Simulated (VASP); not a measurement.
# GaSe4 (Cmmm) in VASP: further runs

GaSe4 is run at these levels: PBE; tasks: single point.

Everything below comes from runs of VASP 6.6.1. Logs are shortened: lines on timing, memory, paths and dates and some standing lists are left out, and cuts for length are marked.

### 1 The cell of the first run

Symmetry: Cmmm, No. 65, orthorhombic system. The conventional cell has a = 5.352 Å, b = 7.050 Å, c = 8.247 Å, α = 90.00°, β = 90.00°, γ = 90.00°. Ga (site symmetry mmm) has 4 Se at 2.49 Å within 3.3 Å. Se (site symmetry m) has 3 Ga at 2.49 to 3.61 Å and 5 Se at 2.68 to 3.63 Å within 3.7 Å.

The cell was generated, and may not be a known phase.

### 2 Single point, PBE

INCAR

```
PREC = Accurate
ENCUT = 500
EDIFF = 1E-6
ISMEAR = 0
SIGMA = 0.2
LREAL = F
LASPH = T
NELM = 120
ALGO = Normal
ISIF = 2
LWAVE = F
LCHARG = T
GGA = PE
LELF = T
LVHAR = T
NBANDS = 26
GGA_COMPAT = F
```

KPOINTS

```
Automatic mesh
0
Gamma
  4 4 2
```

POSCAR

```
GaSe4
1.0
    2.6760011153     -3.5249335868      0.0000000000
    2.6760011153      3.5249335868      0.0000000000
    0.0000000000      0.0000000000      8.2472238705
Ga Se
1 4
Direct
    0.5000000000      0.5000000000      0.5000000000
    0.7573758819      0.2426241181      0.7076348089
    0.2426241181      0.7573758819      0.7076348089
    0.7573758819      0.2426241181      0.2923651911
    0.2426241181      0.7573758819      0.2923651911
```

Potentials or basis: VASP PAW PBE potentials, release 64 (Ga_d, Se).

Started as:

```sh
$ cat potpaw_PBE.64/Ga_d/POTCAR potpaw_PBE.64/Se/POTCAR > POTCAR
$ mpirun -np 1 vasp_std > vasp.out
```

OUTCAR:

```text
PREC = Accurate
   ENCUT = 500
   EDIFF = 1E-6
   ISMEAR = 0
   LREAL = F
   LASPH = T
   NELM = 120
   ISIF = 2
   GGA = PE

 ion  position               nearest neighbor table
   1  0.500  0.500  0.500-   2 2.49   3 2.49   4 2.49   5 2.49
   2  0.757  0.243  0.708-   1 2.49   3 2.68   3 2.68
   3  0.243  0.757  0.708-   1 2.49   2 2.68   2 2.68
   4  0.757  0.243  0.292-   1 2.49   5 2.68   5 2.68
   5  0.243  0.757  0.292-   1 2.49   4 2.68   4 2.68

  LATTYP: Found a base centered orthorhombic cell.
 ALAT       =     5.3520022306
 B/A-ratio  =     1.3172392069
 C/A-ratio  =     1.5409604696

  Lattice vectors:

 A1 = (   2.6760011153,  -3.5249335868,   0.0000000000)
 A2 = (   2.6760011153,   3.5249335868,   0.0000000000)
 A3 = (   0.0000000000,   0.0000000000,   8.2472238705)

Analysis of symmetry for initial positions (statically):
=====================================================================
 Subroutine PRICEL returns:
 Original cell was already a primitive cell.

 Routine SETGRP: Setting up the symmetry group for a
 base centered orthorhombic supercell.

 Subroutine GETGRP returns: Found  8 space group operations
 (whereof  8 operations were pure point group operations)
 out of a pool of  8 trial point group operations.

The static configuration has the point symmetry D_2h.

Analysis of symmetry for dynamics (positions and initial velocities):
=====================================================================
 Subroutine PRICEL returns:
 Original cell was already a primitive cell.

 Routine SETGRP: Setting up the symmetry group for a
 base centered orthorhombic supercell.

 Subroutine GETGRP returns: Found  8 space group operations
 (whereof  8 operations were pure point group operations)
 out of a pool of  8 trial point group operations.

The dynamic configuration has the point symmetry D_2h.

 Subroutine INISYM returns: Found  8 space group operations
 (whereof  8 operations are pure point group operations),
 and found     1 'primitive' translations

----------------------------------------------------------------------------------------

                                     Primitive cell

  volume of cell :     155.5876

  direct lattice vectors                    reciprocal lattice vectors
[... 80 lines left out ...]
   ENCUT  =  500.0 eV  36.75 Ry    6.06 a.u.   8.07  8.07 15.04*2*pi/ulx,y,z
   NELM   =    120;   NELMIN=  2; NELMDL= -5     # of ELM steps
   EDIFF  = 0.1E-05   stopping-criterion for ELM
   LREAL  =      F    real-space projection
   EDIFFG = 0.1E-04   stopping-criterion for IOM
   NSW    =      0    number of steps for IOM
   IBRION =     -1    ionic relax: 0-MD 1-quasi-New 2-CG
   NFREE  =      0    steps in history (QN), initial steepest desc. (CG)
   ISIF   =      2    stress and relaxation
   ISYM   =      2    0-nonsym 1-usesym 2-fastsym
   POTIM  = 0.5000    time-step for ionic-motion
   TEBEG  =    0.0;   TEEND  =   0.0 temperature during run
   PSTRESS=    0.0 pullay stress
   NELECT =      37.0000    total number of electrons
   NUPDOWN=      -1.0000    fix difference up-down
   EMIN   =  10.00;   EMAX   =-10.00  energy-range for DOS
   EFERMI =   0.00;   METHOD = LEGACY
   ISMEAR =     0;   SIGMA  =   0.20  broadening in eV -4-tet -1-fermi 0-gaus
   EFERMI_NEDOS =   21; number of points for ismear=-14 and -15
   IALGO  =     38    algorithm
   IMIX   =      4    mixing-type and parameters
     AMIX     =   0.40;   BMIX     =  1.00
     AMIX_MAG =   1.60;   BMIX_MAG =  1.00
  volume/ion in A,a.u.               =      31.12       209.99
  Fermi-wavevector in a.u.,A,eV,Ry     =   1.014263  1.916678 13.996702  1.028729
  Thomas-Fermi vector in A             =   2.147480
   LORBIT       =      0    0 simple, 1 ext, 2 COOP (PROOUT), +10 PAW based schemes
   GGA     = PE    functional components
   LHFCALC =     F    Hartree Fock is set to
   AEXX    =    0.0000 exact exchange contribution
   IVDW    =     0    specifies the selected vdW correction
   LEPSILON=     F    determine dielectric tensor
   LRPA    =     F    only Hartree local field effects (RPA)
 non-spin polarized calculation
 Gauss-broadening in eV      SIGMA  =   0.20
  energy-cutoff  :      500.00
  volume of cell :      155.59
 maximum number of plane-waves:      3973
   NGX = 17   NGY = 17   NGZ = 31

 number of electron      37.0000004 magnetization

 Free energy of the ion-electron system (eV)
  ---------------------------------------------------
  ext. energy  EPLUGINS =         0.00000000
  ---------------------------------------------------
  free energy    TOTEN  =       -16.51230499 eV

  energy without entropy =      -16.48391702  energy(sigma->0) =      -16.49811100

 E-fermi :   1.3733     XC(G=0):  -8.0205

 val. band max:        1.2748922926   @ k =   0.5000   0.2500   0.0000
 cond. band min:       1.4515751431   @ k =   0.5000   0.5000   0.5000
 fundamental gap:      0.1766828505
 Fermi energy:         1.3732846891

 k-point     1 :       0.0000    0.0000    0.0000
  band No.  band energies     occupation
      1     -14.0040      2.00000
      2     -13.8455      2.00000
      3     -13.8409      2.00000
      4     -13.8244      2.00000
      5     -13.6855      2.00000
      6     -12.9744      2.00000
[... 395 lines left out ...]
     25       8.3109      0.00000
     26       8.3137      0.00000

------------------------ aborting loop because EDIFF is reached ----------------------------------------

  FORCE on cell =-STRESS in cart. coord.  units (eV):
  Direction    XX          YY          ZZ          XY          YZ          ZX
  --------------------------------------------------------------------------------------
  -------------------------------------------------------------------------------------
  Total        0.3096890     -0.2869986     -0.0369808     -0.0000000      0.0000000      0.0000000
  in kB        3.1890502     -2.9553938     -0.3808136     -0.0000000      0.0000000      0.0000000
  external PRESSURE =      -0.0490524 kB  Pullay stress =       0.0000000 kB

 VOLUME and BASIS-vectors are now :
 -----------------------------------------------------------------------------
  energy-cutoff  :      500.00
  volume of cell :      155.59
      direct lattice vectors                 reciprocal lattice vectors
     2.676001115 -3.524933587  0.000000000     0.186845961 -0.141846644  0.000000000
     2.676001115  3.524933587  0.000000000     0.186845961  0.141846644  0.000000000
     0.000000000  0.000000000  8.247223870     0.000000000  0.000000000  0.121252923

 POSITION                                       TOTAL-FORCE (eV/Angst)
 -----------------------------------------------------------------------------------
      2.67600      0.00000      4.12361        -0.000000      0.000000     -0.000000
      2.67600     -1.81447      5.83602         0.000000     -0.028232      0.000977
      2.67600      1.81447      5.83602         0.000000      0.028232      0.000977
      2.67600     -1.81447      2.41120         0.000000     -0.028232     -0.000977
      2.67600      1.81447      2.41120         0.000000      0.028232     -0.000977
 -----------------------------------------------------------------------------------
    total drift:                                0.000000      0.000000      0.000000

  FREE ENERGIE OF THE ION-ELECTRON SYSTEM (eV)
  ---------------------------------------------------
  free  energy   TOTEN  =       -16.5123049898 eV

  energy  without entropy=      -16.4839170184  energy(sigma->0) =      -16.49811100
```

Run time: 27 s. Hardware: 1 thread of Intel Xeon 8481C, shared host; peak memory 0.25 GiB.

Results:

- Free energy: -16.5123 eV
- Pressure: 0.0 GPa
- Largest force: 0.028 eV/Å
- Band gap on the k mesh: zero (an odd number of electrons rules out a gap without spin polarisation)

Forces in eV/Å, atoms in the order of the input:
```
Ga   0.000  0.000  0.000
Se   0.000 -0.028  0.001
Se   0.000  0.028  0.001
Se   0.000 -0.028 -0.001
Se   0.000  0.028 -0.001
```

Caveat: the k points lie up to 0.38 Å⁻¹ apart, too coarse for converged energies and pressures of a metal; this functional lacks dispersion, which binds layers or chains, so the pressure and a relaxed spacing across them are unreliable; an odd number of electrons without spin polarisation forces a metal; a magnetic or distorted state may lie lower.

### 3 Single point, PBE

This run uses another cell than the first one, of 32.09 Å³/atom.

INCAR

```
PREC     = Accurate       # precision mode
ENCUT    = 500            # plane-wave cutoff, eV
EDIFF    = 1E-6           # SCF threshold, eV
ISMEAR   = 0              # smearing method
SIGMA    = 0.2            # smearing width, eV
LREAL    = F              # projectors in reciprocal space
LASPH    = T              # aspherical terms in the spheres
NELM     = 120            # most SCF steps
ALGO     = Normal         # electronic algorithm
ISIF     = 2              # what is computed and relaxed
LWAVE    = F              # write WAVECAR
LCHARG   = T              # write CHGCAR
GGA      = PE             # functional
LELF     = T              # ELF
LVHAR    = T            
NBANDS   = 26             # bands
GGA_COMPAT= F
```

KPOINTS

```
regular mesh
0
Gamma
  4 4 3
```

POSCAR

```
GaSe4
1.0
    2.3765180206     -4.6298144126      0.0000000000
    2.3765180206      4.6298144126      0.0000000000
    0.0000000000      0.0000000000      7.2921330386
Ga Se
1 4
Direct
    0.0000000000      0.0000000000      0.0000000000
    0.7965581135      0.2034418865      0.7389999076
    0.2034418865      0.7965581135      0.7389999076
    0.2034418865      0.7965581135      0.2610000924
    0.7965581135      0.2034418865      0.2610000924
```

Potentials or basis: VASP PAW PBE potentials, release 64 (Ga_d, Se).

Started as:

```sh
$ cat potpaw_PBE.64/Ga_d/POTCAR potpaw_PBE.64/Se/POTCAR > POTCAR
$ mpirun -np 1 vasp_std > vasp.out
```

Run time: 51 s. Hardware: 1 thread of Intel Xeon 8481C, shared host; peak memory 0.29 GiB.

The run converged. Its results:

```yaml
Free_energy: -16.4138 eV
Pressure: -0.3 GPa
Largest_force: 0.077 eV/Å
Band_gap_on_the_k_mesh: zero (an odd number of electrons rules out a gap without spin polarisation)
```

Forces in eV/Å, atoms in the order of the input:
```
Ga   0.000  0.000  0.000
Se   0.000 -0.031  0.070
Se   0.000  0.031  0.070
Se   0.000  0.031 -0.070
Se   0.000 -0.031 -0.070
```

Stress tensor (GPa, compression positive):
```
-0.56  0.00  0.00
 0.00 -0.22  0.00
 0.00  0.00 -0.22
```

Levels at points of the mesh, in eV from the Fermi level:
| k point | band 14 | band 15 | band 16 | band 17 | band 18 | band 19 | band 20 | band 21 | band 22 | band 23 |
| --- | --- | --- | --- | --- | --- | --- | --- | --- | --- | --- |
| (0.00, 0.00, 0.00) | -2.88 | -2.79 | -1.87 | -1.43 | -1.41 | 0.26 | 0.92 | 1.19 | 2.72 | 4.59 |
| (0.50, 0.00, 0.00) | -3.25 | -2.90 | -0.80 | -0.62 | -0.45 | 0.99 | 1.08 | 1.36 | 1.58 | 1.64 |
| (0.50, 0.50, 0.00) | -3.31 | -2.44 | -1.66 | -0.81 | -0.15 | 0.61 | 0.75 | 2.33 | 3.09 | 3.54 |

Caveat: the k points lie up to 0.37 Å⁻¹ apart, too coarse for converged energies and pressures of a metal; this functional lacks dispersion, which binds layers or chains, so the pressure and a relaxed spacing across them are unreliable; an odd number of electrons without spin polarisation forces a metal; a magnetic or distorted state may lie lower.

### 4 Single point, PBE

This run uses another cell than the first one, of 22.26 Å³/atom.

INCAR

```
SYSTEM = GaSe4
ALGO = Normal
EDIFF = 1E-6
ENCUT = 500
GGA = PE
GGA_COMPAT = .FALSE.
ISIF = 2
ISMEAR = 0
LASPH = .TRUE.
LCHARG = .FALSE.
LREAL = .FALSE.
LWAVE = .FALSE.
NBANDS = 26
NELM = 120
PREC = Accurate
SIGMA = 0.2
```

KPOINTS

```
k-points
0
G
  3 3 5
  0 0 0
```

POSCAR

```
GaSe4
1.0
    4.0967545559     -3.6043204396      0.0000000000
    4.0967545559      3.6043204396      0.0000000000
    0.0000000000      0.0000000000      3.7683065270
Ga Se
1 4
Direct
    0.0000000000      0.0000000000      0.0000000000
    0.3167820997      0.3167820997      0.0000000000
    0.2554190416      0.7445809584      0.5000000000
    0.7445809584      0.2554190416      0.5000000000
    0.6832179003      0.6832179003      0.0000000000
```

Started as:

```sh
$ cat potpaw_PBE.64/Ga_d/POTCAR potpaw_PBE.64/Se/POTCAR > POTCAR
$ mpirun -np 1 vasp_std > vasp.out
```

It took 32 s on 1 thread of Intel Xeon 8481C, shared host; peak memory 0.2 GiB.

It converged, with:

```
Free energy            : -15.8057 eV
Pressure               : -0.1 GPa
Largest force          : 0.073 eV/Å
Band gap on the k mesh : zero (an odd number of electrons rules out a gap without spin polarisation)
```

Forces in eV/Å, atoms in the order of the input:
```
Ga   0.000  0.000  0.000
Se  -0.030  0.000  0.000
Se   0.000 -0.073  0.000
Se   0.000  0.073  0.000
Se   0.030  0.000  0.000
```

Stress tensor (GPa, compression positive):
```
-0.22  0.00  0.00
 0.00 -0.23  0.00
 0.00  0.00  0.21
```

Levels at points of the mesh, in eV from the Fermi level:
```
           k point  band 14  band 15  band 16  band 17  band 18  band 19  band 20  band 21  band 22  band 23
(0.00, 0.00, 0.00)    -2.89    -1.10    -1.03    -0.29     0.84     0.85     1.04     1.09     1.25     4.19
```

Caveat: the k points lie up to 0.39 Å⁻¹ apart, too coarse for converged energies and pressures of a metal; an odd number of electrons without spin polarisation forces a metal; a magnetic or distorted state may lie lower.

### 5 Overview

| cell | k mesh | gap on the mesh (eV) | pressure (GPa) | largest force (eV/Å) |
| --- | --- | --- | --- | --- |
| a = 4.426, b = 4.426, c = 8.247 Å, angles 90.0, 90.0, 105.6°, 5 atoms, atomic positions A | 4 × 4 × 2 | none | 0.0 | 0.03 |
| a = 5.204, b = 5.204, c = 7.292 Å, angles 90.0, 90.0, 125.7°, 5 atoms, atomic positions B | 4 × 4 × 3 | none | -0.3 | 0.08 |
| a = 5.457, b = 5.457, c = 3.768 Å, angles 90.0, 90.0, 82.7°, 5 atoms, atomic positions C | 3 × 3 × 5 | none | -0.1 | 0.07 |

Alike in all rows: task single point; level PBE; potentials or basis VASP PAW PBE potentials, release 64 (Ga_d, Se); no spin polarisation; cutoff (eV) 500; smearing gaussian 0.2 eV.

Caveats: all runs use coarse meshes; an odd number of electrons without spin polarisation forces a metal; a magnetic or distorted state may lie lower; this functional lacks dispersion, which binds layers or chains, so the pressure and a relaxed spacing across them are unreliable (at least some runs).

Absolute energies hang on the potentials; compare differences alone.

The gap in the log of VASP goes by the Fermi energy; the results here count the filled bands.